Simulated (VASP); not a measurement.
Here is a VASP 6.6.1 calculation.

The input INCAR:

```
SYSTEM = CoSi2
PREC = Accurate ; ENCUT = 600
EDIFF = 1E-6 ; ISMEAR = -1
SIGMA = 0.1 ; LREAL = .FALSE.
LASPH = .TRUE. ; NELM = 120
ALGO = Normal ; ISIF = 2
LWAVE = .FALSE. ; LCHARG = .TRUE.
GGA = CA ; LELF = .TRUE.
LVHAR = .TRUE. ; NBANDS = 16
GGA_COMPAT = .FALSE.
```

The input KPOINTS:

```
regular mesh
0
G
  7 7 7
  0 0 0
```

Contents of POSCAR:

```
CoSi2
1.0
    0.0000000000      2.6564200000      2.6564200000
    2.6564200000      0.0000000000      2.6564200000
    2.6564200000      2.6564200000      0.0000000000
Co Si
1 2
Direct
    0.0000000000      0.0000000000      0.0000000000
    0.7500000000      0.7500000000      0.7500000000
    0.2500000000      0.2500000000      0.2500000000
```

Potentials or basis: VASP PAW LDA potentials, release 64 (Co, Si).

Command:

```bash
$ cat potpaw_LDA.64/Co/POTCAR potpaw_LDA.64/Si/POTCAR > POTCAR
$ mpirun -np 1 vasp_std > vasp.out
```

(1) What does it give for the pressure?

(2) Estimate the band gap on the k mesh.

Answers

(1) -4.1 GPa.

(2) zero (an odd number of electrons rules out a gap without spin polarisation).

Caveat: the cell stands under tension; an odd number of electrons without spin polarisation forces a metal; a magnetic or distorted state may lie lower.

The LDA single point behind this (3 atoms in its input) took 22 s (wall time) on one MPI rank of Intel Xeon 8481C. The host was shared, so the time is rough.
